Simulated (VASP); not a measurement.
# Al16SiH3 in VASP: further runs

Runs on Al16SiH3. Level: PBE. Tasks: single point.

All numbers are computed with VASP 6.6.1; they aren't measurements. Logs are shortened: lines on timing, memory, paths and dates and some standing lists are left out, and cuts for length are marked.

**1. The cell of the first run**

The cell holds a slab with vacuum, 20 atoms: a = 5.728 Å, b = 5.728 Å, c = 18.075 Å, α = 90.00°, β = 90.00°, γ = 90.00°.

**2. Single point, PBE**

The input, INCAR:

```
PREC = Accurate
ENCUT = 400
EDIFF = 1E-6
ISMEAR = -1
SIGMA = 0.05
LREAL = F
LASPH = T
NELM = 120
ALGO = Normal
ISIF = 2
LWAVE = F
LCHARG = T
GGA = PE
LELF = T
LVHAR = T
NBANDS = 44
GGA_COMPAT = F
NELMDL = -8
```

The input, KPOINTS:

```
Automatic mesh
0
Gamma
  2 2 1
```

The input, POSCAR:

```
Al16SiH3
1.0
    5.7275650000      0.0000000000      0.0000000000
    0.0000000000      5.7275650000      0.0000000000
    0.0000000000      0.0000000000     18.0750000000
Al Si H
16 1 3
Direct
    0.2500015277      0.2500015277      0.0553250346
    0.7500045831      0.2500015277      0.0553250346
    0.2500015277      0.7500045831      0.0553250346
    0.7500045831      0.7500045831      0.0553250346
   -0.0177562367      0.0043823160      0.1656652835
    0.5332981817      0.0315841025      0.1674024896
   -0.0519417938      0.4772534227      0.1691673582
    0.4976285734      0.5397057912      0.1469266943
    0.2196221256      0.2982419231      0.2682766252
    0.6786653665      0.3375954703      0.2656929461
    0.2491634752      0.7863027307      0.2549764869
    0.7494109626      0.7360894202      0.2811673582
    0.1405134643      0.2145763514      0.4379253112
    0.6320312384      0.0372933350      0.4081383126
   -0.0496546089      0.7120303305      0.4213609959
    0.5002649468      0.5373836875      0.3962323651
    0.5507925270      0.8792392579      0.5449847856
    0.3769490176      0.7405764928      0.5879557400
    0.7815013885      0.8714174348      0.5912033195
   -0.2640912849      0.2703068407      0.4488520055
```

Potentials or basis: VASP PAW PBE potentials, release 64 (Al, Si, H).

On the command line:

```bash
> cat potpaw_PBE.64/Al/POTCAR potpaw_PBE.64/Si/POTCAR potpaw_PBE.64/H/POTCAR > POTCAR
> mpirun -np 1 vasp_std > vasp.out
```

OUTCAR:

```text
PREC = Accurate
   ENCUT = 400
   EDIFF = 1E-6
   ISMEAR = -1
   LREAL = F
   LASPH = T
   NELM = 120
   ISIF = 2
   GGA = PE
   NELMDL = -8

 ion  position               nearest neighbor table
   1  0.250  0.250  0.055-   8 2.74   3 2.86   2 2.86   3 2.86   2 2.86   6 2.88   5 2.88   7 2.99

   2  0.750  0.250  0.055-   6 2.69   7 2.69   8 2.75   5 2.78   1 2.86   4 2.86   4 2.86   1 2.86

   3  0.250  0.750  0.055-   8 2.49   4 2.86   1 2.86   4 2.86   1 2.86   5 2.91   6 3.06   7 3.11

   4  0.750  0.750  0.055-   8 2.51   5 2.81   7 2.82   3 2.86   2 2.86   2 2.86   3 2.86   6 2.87

   5  0.982  0.004  0.166-  11 2.55   6 2.58   7 2.72   2 2.78   4 2.81   9 2.85   1 2.88   3 2.91
                            12 2.92   7 3.03  10 3.15   6 3.16
   6  0.533  0.032  0.167-   5 2.58  10 2.63  11 2.67   2 2.69   8 2.85   4 2.87   1 2.88  12 2.94
                             8 2.94   9 2.98   3 3.06   5 3.16
   7  0.948  0.477  0.169-  10 2.46   9 2.58   8 2.64   2 2.69   5 2.72  12 2.76   4 2.82  11 2.92
                             1 2.99   5 3.03   3 3.11   8 3.19
   8  0.498  0.540  0.147-   3 2.49   4 2.51   7 2.64  10 2.65   1 2.74   2 2.75  11 2.80   6 2.85
                             6 2.94  12 3.04   9 3.04   7 3.19
   9  0.220  0.298  0.268-   7 2.58  10 2.64  11 2.81   5 2.85  11 2.95   6 2.98   8 3.04  10 3.11
                            16 3.13  13 3.14
  10  0.679  0.338  0.266-  12 2.33   7 2.46   6 2.63   9 2.64   8 2.65  16 2.81   9 3.11  14 3.11
                             5 3.15
  11  0.249  0.786  0.255-   5 2.55   6 2.67   8 2.80   9 2.81  12 2.92   7 2.92  12 2.92   9 2.95
                            16 3.26
  12  0.749  0.736  0.281-  10 2.33   7 2.76  16 2.77  15 2.79   5 2.92  11 2.92  11 2.92   6 2.94
                            14 2.95   8 3.04
  13  0.141  0.215  0.438-  16 2.87  14 3.04  15 3.06  15 3.09  14 3.13   9 3.14
  14  0.632  0.037  0.408-  20 1.64  15 2.62  17 2.67  12 2.95  16 2.97  16 2.97  13 3.04  10 3.11
                            13 3.13
  15  0.950  0.712  0.421-  14 2.62  12 2.79  16 2.80  13 3.06  13 3.09  16 3.34
  16  0.500  0.537  0.396-  12 2.77  15 2.80  10 2.81  13 2.87  14 2.97  14 2.97   9 3.13  11 3.26
                            15 3.34
  17  0.551  0.879  0.545-  18 1.49  19 1.56  14 2.67
  18  0.377  0.741  0.588-  17 1.49
  19  0.782  0.871  0.591-  17 1.56
  20  0.736  0.270  0.449-  14 1.64

  LATTYP: Found a simple tetragonal cell.
 ALAT       =     5.7275650000
 C/A-ratio  =     3.1557913354

  Lattice vectors:

 A1 = (   5.7275650000,   0.0000000000,   0.0000000000)
 A2 = (   0.0000000000,   5.7275650000,   0.0000000000)
 A3 = (   0.0000000000,   0.0000000000,  18.0750000000)

Analysis of symmetry for initial positions (statically):
=====================================================================
 Subroutine PRICEL returns:
 Original cell was already a primitive cell.

 Routine SETGRP: Setting up the symmetry group for a
 simple tetragonal supercell.

 Subroutine GETGRP returns: Found  1 space group operations
 (whereof  1 operations were pure point group operations)
 out of a pool of 16 trial point group operations.

The static configuration has the point symmetry C_1 .

Analysis of symmetry for dynamics (positions and initial velocities):
=====================================================================
 Subroutine PRICEL returns:
 Original cell was already a primitive cell.

 Routine SETGRP: Setting up the symmetry group for a
 simple tetragonal supercell.

 Subroutine GETGRP returns: Found  1 space group operations
 (whereof  1 operations were pure point group operations)
 out of a pool of 16 trial point group operations.

The dynamic configuration has the point symmetry C_1 .

 Subroutine INISYM returns: Found  1 space group operations
 (whereof  1 operations are pure point group operations),
 and found     1 'primitive' translations

----------------------------------------------------------------------------------------

                                     Primitive cell

  volume of cell :     592.9504

  direct lattice vectors                    reciprocal lattice vectors
     5.727565000  0.000000000  0.000000000     0.174594265  0.000000000  0.000000000
     0.000000000  5.727565000  0.000000000     0.000000000  0.174594265  0.000000000
     0.000000000  0.000000000 18.075000000     0.000000000  0.000000000  0.055325035

  length of vectors
     5.727565000  5.727565000 18.075000000     0.174594265  0.174594265  0.055325035

  position of ions in fractional coordinates (direct lattice)
     0.250001528  0.250001528  0.055325035
     0.750004583  0.250001528  0.055325035
     0.250001528  0.750004583  0.055325035
     0.750004583  0.750004583  0.055325035
     0.982243763  0.004382316  0.165665283
     0.533298182  0.031584102  0.167402490
[... 12 lines left out ...]
     0.781501388  0.871417435  0.591203320
     0.735908715  0.270306841  0.448852006

  ion indices of the primitive-cell ions
   primitive index   ion index
                 1           1
                 2           2
                 3           3
                 4           4
                 5           5
                 6           6
[... 12 lines left out ...]
                19          19
                20          20

----------------------------------------------------------------------------------------

 KPOINTS: Automatic mesh

Automatic generation of k-mesh.
 Grid dimensions read from file:
 generate k-points for:    2    2    1

 Generating k-lattice:

  Cartesian coordinates                     Fractional coordinates (reciprocal lattice)
     0.087297132  0.000000000  0.000000000     0.500000000  0.000000000  0.000000000
     0.000000000  0.087297132  0.000000000     0.000000000  0.500000000  0.000000000
     0.000000000  0.000000000  0.055325035     0.000000000  0.000000000  1.000000000

  Length of vectors
     0.087297132  0.087297132  0.055325035

  Shift w.r.t. Gamma in fractional coordinates (k-lattice)
     0.000000000  0.000000000  0.000000000

 Subroutine IBZKPT returns following result:
 ===========================================

 Found      4 irreducible k-points:

 Following reciprocal coordinates:
            Coordinates               Weight
  0.000000  0.000000  0.000000      1.000000
  0.500000  0.000000  0.000000      1.000000
  0.000000  0.500000  0.000000      1.000000
  0.500000  0.500000  0.000000      1.000000
   k-points           NKPTS =      4   k-points in BZ     NKDIM =      4   number of bands    NBANDS=     44
   number of dos      NEDOS =    301   number of ions     NIONS =     20
   total plane-waves  NPLWV = 192000
   dimension x,y,z NGX =    40 NGY =   40 NGZ =  120
   dimension x,y,z NGXF=    80 NGYF=   80 NGZF=  240
   ions per type =              16   1   3
   NGX,Y,Z   is equivalent  to a cutoff of  11.61, 11.61, 11.04 a.u.
   NGXF,Y,Z  is equivalent  to a cutoff of  23.22, 23.22, 22.07 a.u.
 SYSTEM =  unknown system
   PREC   = accura    normal or accurate (medium, high low for compatibility)
   ISTART =      0    job   : 0-new  1-cont  2-samecut
   ICHARG =      2    charge: 1-file 2-atom 10-const
   ISPIN  =      1    spin polarized calculation?
   LNONCOLLINEAR =      F non collinear calculations
   LSORBIT =      F    spin-orbit coupling
   LASPH  =      T    aspherical Exc in radial PAW
   ENCUT  =  400.0 eV  29.40 Ry    5.42 a.u.   9.34  9.34 29.48*2*pi/ulx,y,z
   NELM   =    120;   NELMIN=  2; NELMDL= -8     # of ELM steps
   EDIFF  = 0.1E-05   stopping-criterion for ELM
   LREAL  =      F    real-space projection
   EDIFFG = 0.1E-04   stopping-criterion for IOM
   NSW    =      0    number of steps for IOM
   IBRION =     -1    ionic relax: 0-MD 1-quasi-New 2-CG
   NFREE  =      0    steps in history (QN), initial steepest desc. (CG)
   ISIF   =      2    stress and relaxation
   ISYM   =      2    0-nonsym 1-usesym 2-fastsym
   POTIM  = 0.5000    time-step for ionic-motion
   TEBEG  =    0.0;   TEEND  =   0.0 temperature during run
   PSTRESS=    0.0 pullay stress
   NELECT =      55.0000    total number of electrons
   NUPDOWN=      -1.0000    fix difference up-down
   EMIN   =  10.00;   EMAX   =-10.00  energy-range for DOS
   EFERMI =   0.00;   METHOD = LEGACY
   ISMEAR =    -1;   SIGMA  =   0.05  broadening in eV -4-tet -1-fermi 0-gaus
   EFERMI_NEDOS =   21; number of points for ismear=-14 and -15
   IALGO  =     38    algorithm
   IMIX   =      4    mixing-type and parameters
     AMIX     =   0.40;   BMIX     =  1.00
     AMIX_MAG =   1.60;   BMIX_MAG =  1.00
  volume/ion in A,a.u.               =      29.65       200.07
  Fermi-wavevector in a.u.,A,eV,Ry     =   0.741065  1.400410  7.472010  0.549177
  Thomas-Fermi vector in A             =   1.835617
   LORBIT       =      0    0 simple, 1 ext, 2 COOP (PROOUT), +10 PAW based schemes
   GGA     = PE    functional components
   LHFCALC =     F    Hartree Fock is set to
   AEXX    =    0.0000 exact exchange contribution
   IVDW    =     0    specifies the selected vdW correction
   LEPSILON=     F    determine dielectric tensor
   LRPA    =     F    only Hartree local field effects (RPA)
 non-spin polarized calculation
  energy-cutoff  :      400.00
  volume of cell :      592.95
 maximum number of plane-waves:     10820
 NGX is ok and might be reduce to    40

 number of electron      54.9999999 magnetization

 Free energy of the ion-electron system (eV)
  ---------------------------------------------------
  ext. energy  EPLUGINS =         0.00000000
  ---------------------------------------------------
  free energy    TOTEN  =       -66.61698060 eV

  energy without entropy =      -66.55799318  energy(sigma->0) =      -66.58748689

 E-fermi :   1.7385     XC(G=0):  -6.3331

 val. band max:        1.7312581747   @ k =   0.0000   0.5000   0.0000
 cond. band min:       1.7687478864   @ k =   0.5000   0.5000   0.0000
 fundamental gap:      0.0374897117
 Fermi energy:         1.7385305333

 k-point     1 :       0.0000    0.0000    0.0000
  band No.  band energies     occupation
      1      -8.8876      2.00000
      2      -7.5670      2.00000
      3      -6.7645      2.00000
      4      -5.8425      2.00000
      5      -4.7364      2.00000
      6      -4.5807      2.00000
[... 31 lines left out ...]
     38       3.4186      0.00000
     39       3.6445      0.00000
[... 124 lines left out ...]
     38       3.7377      0.00000
     39       3.8030      0.00000
 [bands above 39 left out]

------------------------ aborting loop because EDIFF is reached ----------------------------------------

  FORCE on cell =-STRESS in cart. coord.  units (eV):
  Direction    XX          YY          ZZ          XY          YZ          ZX
  --------------------------------------------------------------------------------------
  -------------------------------------------------------------------------------------
  Total       -1.8215304      2.2018850     -4.1473344      2.8744321     -2.2267517      1.7548947
  in kB       -4.9218532      5.9495876    -11.2062751      7.7668387     -6.0167785      4.7418005
  external PRESSURE =      -3.3928469 kB  Pullay stress =       0.0000000 kB

 VOLUME and BASIS-vectors are now :
 -----------------------------------------------------------------------------
  energy-cutoff  :      400.00
  volume of cell :      592.95
      direct lattice vectors                 reciprocal lattice vectors
     5.727565000  0.000000000  0.000000000     0.174594265  0.000000000  0.000000000
     0.000000000  5.727565000  0.000000000     0.000000000  0.174594265  0.000000000
     0.000000000  0.000000000 18.075000000     0.000000000  0.000000000  0.055325035

 POSITION                                       TOTAL-FORCE (eV/Angst)
 -----------------------------------------------------------------------------------
      1.43190      1.43190      1.00000        -0.201570     -0.064545      0.105375
      4.29570      1.43190      1.00000         0.103281     -0.228840     -0.431058
      1.43190      4.29570      1.00000        -0.667530      0.530688     -0.195953
      4.29570      4.29570      1.00000         0.567605      0.633315     -0.553911
      5.62587      0.02510      2.99440         0.045799      0.354378     -0.084862
      3.05450      0.18090      3.02580        -0.724749     -0.097487      0.093837
[... 12 lines left out ...]
      4.47610      4.99110     10.68600        -0.623904     -0.082857     -0.294084
      4.21496      1.54820      8.11300         0.281733      0.675959      0.344913
 -----------------------------------------------------------------------------------
    total drift:                                0.000017     -0.000192     -0.000228

  FREE ENERGIE OF THE ION-ELECTRON SYSTEM (eV)
  ---------------------------------------------------
  free  energy   TOTEN  =       -66.6169805965 eV

  energy  without entropy=      -66.5579931813  energy(sigma->0) =      -66.58748689
```

It took 2.7 min on 1 thread of Intel Xeon 8481C, shared host; peak memory 0.49 GiB.

What came out:

```yaml
Free_energy: -66.6170 eV
Largest_force: 2.919 eV/Å
Band_gap_on_the_k_mesh: zero (an odd number of electrons rules out a gap without spin polarisation)
```

Forces in eV/Å, atoms in the order of the input:
```
Al  -0.202 -0.065  0.105
Al   0.103 -0.229 -0.431
Al  -0.668  0.531 -0.196
Al   0.568  0.633 -0.554
Al   0.046  0.354 -0.085
Al  -0.725 -0.097  0.094
Al   1.383  0.879 -1.046
Al  -0.768 -0.911  1.471
Al  -0.053 -0.395  0.500
Al  -0.186 -2.775  0.886
Al   0.204 -0.579  0.645
Al   0.253  2.643  0.015
Al  -0.131 -0.119 -0.629
Al  -0.901 -0.031  0.084
Al   1.134 -0.241 -0.045
Al  -0.552 -0.336 -0.102
Si   0.975  0.484 -0.726
H   -0.139 -0.339 -0.038
H   -0.624 -0.083 -0.294
H    0.282  0.676  0.345
```

Caveat: the k points lie up to 0.55 Å⁻¹ apart, too coarse for converged energies and pressures of a metal; the atoms stand as in a frame of molecular dynamics; there is no dipole correction, which matters where the two faces differ.

**3. Single point, PBE**

The input, INCAR:

```
PREC = Accurate
ENCUT = 400
EDIFF = 1E-6
ISMEAR = -1
SIGMA = 0.05
LREAL = False
LASPH = True
NELM = 120
ALGO = Normal
ISIF = 2
LWAVE = False
LCHARG = False
GGA = PE
NBANDS = 44
GGA_COMPAT = False
NELMDL = -8
```

KPOINTS is that of step 2.

The input, POSCAR:

```
Al16SiH3
1.0
    5.7275650000      0.0000000000      0.0000000000
    0.0000000000      5.7275650000      0.0000000000
    0.0000000000      0.0000000000     18.0750000000
Al Si H
16 1 3
Direct
    0.2500015277      0.2500015277      0.0553250346
    0.7500045831      0.2500015277      0.0553250346
    0.2500015277      0.7500045831      0.0553250346
    0.7500045831      0.7500045831      0.0553250346
   -0.0224353630     -0.0027411300      0.1760055325
    0.5209718266     -0.0116803563      0.1703789765
    0.0414486785      0.4886195093      0.1736597510
    0.5024997534      0.4857212445      0.1755297372
    0.2920089078      0.2447636998      0.2781023513
    0.7813791725      0.2548552483      0.2714744122
    0.2537029261      0.7669926051      0.2817704011
    0.7611611566      0.7128509236      0.2830484094
    0.0791261208      0.0349363124      0.3883872752
    0.5855367857      0.0039458304      0.3760829876
   -0.0013269164      0.5234685246      0.4008464730
    0.5068646100      0.5051012079      0.3962489627
    0.3951591994      0.9946635263      0.5073692946
    0.4823341158      1.2609372395      0.5129958506
    0.1290077022      0.9296271627      0.5232475795
    0.5500417717      0.8711380840      0.5590926694
```

Potentials or basis: VASP PAW PBE potentials, release 64 (Al, Si, H).

On the command line:

```bash
> cat potpaw_PBE.64/Al/POTCAR potpaw_PBE.64/Si/POTCAR potpaw_PBE.64/H/POTCAR > POTCAR
> mpirun -np 1 vasp_std > vasp.out
```

Run time: 2.2 min. Hardware: 1 thread of Intel Xeon 8481C, shared host; peak memory 0.49 GiB.

It converged, with:

```yaml
Free_energy: -69.3735 eV
Largest_force: 1.162 eV/Å
Band_gap_on_the_k_mesh: zero (an odd number of electrons rules out a gap without spin polarisation)
```

Forces on the atoms (eV/Å):
```
Al  -0.132 -0.098 -0.120
Al   0.120  0.030 -0.110
Al   0.074 -0.063 -0.094
Al  -0.033 -0.146 -0.105
Al   1.030 -0.344 -0.158
Al  -0.549 -0.231  0.502
Al  -0.467  0.169  0.144
Al   0.457  0.603 -0.164
Al  -0.454  0.174 -0.095
Al   0.141  0.183  0.459
Al   0.424 -0.557 -0.493
Al   0.089  0.196 -0.967
Al  -0.431  0.169  0.206
Al  -0.594 -0.116  0.844
Al   0.203 -0.312 -0.034
Al  -0.207  0.150 -0.015
Si  -0.132  0.804 -0.573
H   -0.741 -0.688  0.283
H    1.055  0.473  0.105
H    0.147 -0.398  0.383
```

Levels at points of the mesh, in eV from the Fermi level:
```tsv
k point	band 23	band 24	band 25	band 26	band 27	band 28	band 29	band 30	band 31	band 32
(0.00, 0.00, 0.00)	-1.53	-1.42	-1.27	-1.13	-1.01	-0.34	-0.27	-0.06	0.06	0.11
(0.50, 0.00, 0.00)	-1.90	-1.30	-1.08	-1.03	-0.87	-0.06	0.39	0.41	0.66	0.88
(0.00, 0.50, 0.00)	-1.84	-1.35	-1.12	-1.00	-0.84	0.17	0.32	0.50	0.59	0.82
(0.50, 0.50, 0.00)	-0.59	-0.49	-0.25	0.11	0.20	0.62	0.64	0.69	0.79	0.85
```

Caveat: the k points lie up to 0.55 Å⁻¹ apart, too coarse for converged energies and pressures of a metal; there is no dipole correction, which matters where the two faces differ.

The gap in the log of VASP goes by the Fermi energy; the results here count the filled bands.